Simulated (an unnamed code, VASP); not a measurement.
# MgO in VASP and in the unnamed code

The input INCAR:

```
  ALGO = Normal
  EDIFF = 1E-6
  ENCUT = 520
  GGA = CA
  ISIF = 2
  ISMEAR = 0
  LASPH = T
  LCHARG = F
  LREAL = F
  LWAVE = F
  NBANDS = 36
  NELM = 100
  PREC = Accurate
  SIGMA = 0.05
```

File KPOINTS:

```
k-points
0
Gamma
  8 8 2
```

Contents of POSCAR:

```
MgO
1.0
   -3.4517839558      0.0000000000      0.0000000000
   -1.7258919779     -2.9893325941      0.0000000000
   -0.7670631013     -0.6642961320     12.4189476803
Mg O
6 6
Direct
    0.6574055556      0.6481444444      0.0833500000
    0.6203685185      0.5740703704      0.4166833333
    0.5833314815      0.4999962963      0.7500166667
    0.2314796296      0.1296259259      0.9166833333
    0.3055537037      0.2777740741      0.2500166667
    0.2685166667      0.2037000000      0.5833500000
    0.5648129630      0.4629592593      0.9166833333
    0.6388870370      0.6111074074      0.2500166667
    0.6018500000      0.5370333333      0.5833500000
    0.3240722222      0.3148111111      0.0833500000
    0.2870351852      0.2407370370      0.4166833333
    0.2499981481      0.1666629630      0.7500166667
```

Input for the unnamed code:

```yaml
crystal:
  lattice:
    - [-3.4517839558, 0.0, 0.0]
    - [-1.7258919779, -2.9893325941, 0.0]
    - [-0.7670631013, -0.664296132, 12.4189476803]
  atoms:
    - { symbol: Mg, position: [0.6574055556, 0.6481444444, 0.08335] }
    - { symbol: Mg, position: [0.6203685185, 0.5740703704, 0.4166833333] }
    - { symbol: Mg, position: [0.5833314815, 0.4999962963, 0.7500166667] }
    - { symbol: Mg, position: [0.2314796296, 0.1296259259, 0.9166833333] }
    - { symbol: Mg, position: [0.3055537037, 0.2777740741, 0.2500166667] }
    - { symbol: Mg, position: [0.2685166667, 0.2037, 0.58335] }
    - { symbol: O, position: [0.564812963, 0.4629592593, 0.9166833333] }
    - { symbol: O, position: [0.638887037, 0.6111074074, 0.2500166667] }
    - { symbol: O, position: [0.60185, 0.5370333333, 0.58335] }
    - { symbol: O, position: [0.3240722222, 0.3148111111, 0.08335] }
    - { symbol: O, position: [0.2870351852, 0.240737037, 0.4166833333] }
    - { symbol: O, position: [0.2499981481, 0.166662963, 0.7500166667] }
basis:
  ecutwfc: 520.0
kpoints:
  mp_grid: { grid: [8, 8, 2] }
hamiltonian:
  xc: lda
  pseudopotentials: { kind: paw, paw: { folder: soft_1 } }
scf:
  occupations: { method: gaussian, width: 0.05 }
output:
  forces: true
  stress: true
  eigenvalues: true
```

Alike in both runs: task single point; functional LDA; k mesh 8 × 8 × 2; occupations gaussian, width 0.05 eV; no spin polarisation.

|  | VASP | unnamed code |
| --- | --- | --- |
| version | VASP 6.6.1 | unnamed code |
| potentials or method | VASP PAW LDA potentials, release 64 (Mg, O), cutoff 520 eV | scalar-relativistic, plane waves, PAW |
| valence electrons in the cell | 48 | 96 |

```tsv
	VASP	unnamed code	unnamed code less VASP
gap on the k mesh at the Fermi level (eV)	2.56	2.57	+0.014
least direct gap on the mesh (eV)	2.56	2.57	+0.014
pressure (GPa)	-1.1	0.6	+1.74
traceless stress, the component that is largest in VASP (GPa)	5.47	5.42	-0.048
rms of the force components (eV/Å)	0.593	0.586	-0.0075
```

LDA's correlation is that of Perdew and Zunger in VASP and of Perdew and Wang (1992) in the unnamed code. Atom by atom the forces differ by 0.009 eV/Å (rms over components). VASP's potentials hold 48 valence electrons a cell and the unnamed code's 96, so a difference there can come from the potentials and not from the codes.

Run times:

- unnamed code: 33 s of wall time on 2 threads of an Intel Xeon at 2.5 GHz (Skylake/Cascade Lake), started by `dft run input.yaml --threads 2 --pin off --max-ram 4096MiB --backend cpu --events-out ev --progress --plain --runs-dir out`.

Each time is that of a single run on a host shared with other jobs, which can slow it. A run may also have computed things that aren't shown. The unnamed code was a development build. These times show the scale of the cost.
